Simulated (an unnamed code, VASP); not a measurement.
ZnSe in VASP and in the unnamed code

INCAR

```
PREC = Accurate ; ENCUT = 400
EDIFF = 1E-6 ; ISMEAR = 0
SIGMA = 0.05 ; LREAL = False
LASPH = True ; NELM = 120
ALGO = Normal ; ISIF = 2
LWAVE = False ; LCHARG = True
LDIPOL = True ; IDIPOL = 3
DIPOL = 0.5 0.5 0.412 ; GGA = PE
LELF = True ; LVHAR = True
LVACPOTAV = True ; NBANDS = 86
GGA_COMPAT = False ; NELMDL = -8
```

File KPOINTS:

```
Automatic mesh
0
Gamma
  2 3 1
```

Contents of POSCAR:

```
ZnSe
1.0
    8.1060462700      0.0000000000      0.0000000000
    0.0000000000      5.7318402861      0.0000000000
    0.0000000000      0.0000000000     26.7045347025
Zn Se
8 8
Direct
    0.2500000000      0.5000000000      0.2995745887
    0.7500000000      0.5000000000      0.2995745887
    0.5000000000      0.0000000000      0.3754610098
    0.0000000000      0.0000000000      0.3754610098
    0.7500024376      0.5023834661      0.4549674419
    0.2498930367      0.5028040577      0.4550248743
    0.0001055824     -0.0680354218      0.5099465096
    0.4997235586     -0.0682174751      0.5098348569
    0.5000000000      0.2500000000      0.2995745887
    0.0000000000      0.2500000000      0.2995745887
    0.7500000000      0.7500000000      0.3754610098
    0.2500000000      0.7500000000      0.3754610098
   -0.0000046143      0.2534166604      0.4515945030
    0.4999043555      0.2535029085      0.4515721078
    0.2499417219      0.7314673598      0.5330345264
    0.7498917149      0.7314196773      0.5329078217
```

Input for the unnamed code:

```yaml
crystal:
  lattice:
    - [8.10604627, 0.0, 0.0]
    - [0.0, 5.7318402861, 0.0]
    - [0.0, 0.0, 26.7045347025]
  atoms:
    - { symbol: Zn, position: [0.25, 0.5, 0.2995745887] }
    - { symbol: Zn, position: [0.75, 0.5, 0.2995745887] }
    - { symbol: Se, position: [0.5, 0.25, 0.2995745887] }
    - { symbol: Se, position: [0.0, 0.25, 0.2995745887] }
    - { symbol: Zn, position: [0.5, 0.0, 0.3754610098] }
    - { symbol: Zn, position: [0.0, 0.0, 0.3754610098] }
    - { symbol: Se, position: [0.75, 0.75, 0.3754610098] }
    - { symbol: Se, position: [0.25, 0.75, 0.3754610098] }
    - { symbol: Zn, position: [0.7500024376, 0.5023834661, 0.4549674419] }
    - { symbol: Zn, position: [0.2498930367, 0.5028040577, 0.4550248743] }
    - { symbol: Se, position: [-4.6143e-06, 0.2534166604, 0.451594503] }
    - { symbol: Se, position: [0.4999043555, 0.2535029085, 0.4515721078] }
    - { symbol: Zn, position: [0.0001055824, -0.0680354218, 0.5099465096] }
    - { symbol: Zn, position: [0.4997235586, -0.0682174751, 0.5098348569] }
    - { symbol: Se, position: [0.2499417219, 0.7314673598, 0.5330345264] }
    - { symbol: Se, position: [0.7498917149, 0.7314196773, 0.5329078217] }
basis:
  ecutwfc: 420
kpoints:
  mp_grid: { grid: [2, 3, 1] }
hamiltonian:
  xc: pbe
scf:
  occupations: { method: gaussian, width: 0.05 }
output:
  forces: true
  eigenvalues: true
  write_density: true
  volumetric_format: npy
efield:
  axis: 3
  dipole_correction: true
  ramp_width: 0.04
```

Alike in both runs: task single point; functional PBE; k mesh 2 × 3 × 1; occupations gaussian, width 0.05 eV; no spin polarisation.

|  | VASP | unnamed code |
| --- | --- | --- |
| version | VASP 6.6.1 | unnamed code |
| potentials or method | VASP PAW PBE potentials, release 64 (Zn, Se) | scalar-relativistic, plane waves, PAW |
| plane-wave cutoff (eV) | 400 | 420 |
| valence electrons in the cell | 144 | 224 |

|  | VASP | unnamed code | unnamed code less VASP |
| --- | --- | --- | --- |
| gap on the k mesh at the Fermi level (eV) | 1.35 | 1.36 | +0.008 |
| least direct gap on the mesh (eV) | 1.35 | 1.36 | +0.008 |
| rms of the force components (eV/Å) | 0.369 | 0.369 | +0.0004 |

VASP's potentials hold 144 valence electrons a cell and the unnamed code's 224, so a difference there can come from the potentials and not from the codes.

Time and hardware:

|  | VASP | unnamed code |
| --- | --- | --- |
| wall time | not given | 13 s |
| run on | 1 core | 4 threads |
| processor | virtual AMD Turin | Intel Xeon 6975P-C (Granite Rapids) |
| launch command | `mpirun -np 1 vasp_std > vasp.out` | `dft run input.yaml --threads 4 --pin off --max-ram 10240MiB --backend cpu --events-out ev --progress --plain --runs-dir out` |

Each time is that of a single run on a host shared with other jobs, which can slow it. A run may also have computed things that aren't shown. The unnamed code was a development build. These times show the scale of the cost.
